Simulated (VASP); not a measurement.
Runs of VASP 6.6.1 on WC. The structure is that of space group Fm-3m (No. 225), or close to it. The cells are those of the table. 

```tsv
level	potentials or basis	spin	cell	k mesh	cutoff (eV)	grid for exact exchange (PRECFOCK)	share of exact exchange	gap on the mesh (eV)	pressure (GPa)	moment (μB)
LDA	VASP PAW LDA potentials, release 64 (W_sv, C)	non-collinear, zero start, SOC	a = 3.101 Å, angles 60.0°, 2 atoms	7 × 7 × 7	600	-	-	-	(a)	0.00
HF	VASP PAW PBE potentials, release 64 (W_sv, C)	off	a = 3.101 Å, angles 60.0°, 2 atoms	5 × 5 × 5	520	Normal	1	none	-10.1	-
PBE0	VASP PAW PBE potentials, release 64 (W_sv, C)	non-collinear, zero start, SOC	a = 3.101 Å, angles 60.0°, 2 atoms	4 × 4 × 4	520	Normal	0.25	-	-11.4	0.00
r2SCAN	VASP PAW PBE potentials, release 64 (W_sv, C)	off	a = 3.038 Å, angles 60.0°, 2 atoms	10 × 10 × 10	660	-	-	none	21.9	-
```

Alike in all rows: smearing fermi-dirac 0.05 eV.

Fill in the values left out.

(a) -13.3.

Caveats: some runs use coarse meshes; the PAW data sets were made with another functional, which shifts forces and pressure a little (at least some runs); spin-orbit coupling is left out, which moves the levels of the heavy elements (at least some runs); the cell stands under tension (at least some runs); the cell stands under pressure (at least some runs).

A k mesh can miss the band edges, and rows without SOC leave out spin-orbit coupling on W.

A gap of «none» marks levels without a gap at the run's occupations.

Wall-clock times with 2 atoms in the input: LDA single point with spin-orbit coupling, 35 s; r2SCAN single point, 52 s; HF single point, 26 min; PBE0 single point with spin-orbit coupling, 34 min. They ran on one MPI rank of various AMD EPYC and Intel Xeon processors. Launch command of the longest: `mpirun -np 1 vasp_ncl > vasp.out`. Each time covers all that its run computed. The hosts were shared with other jobs, which can slow a run.
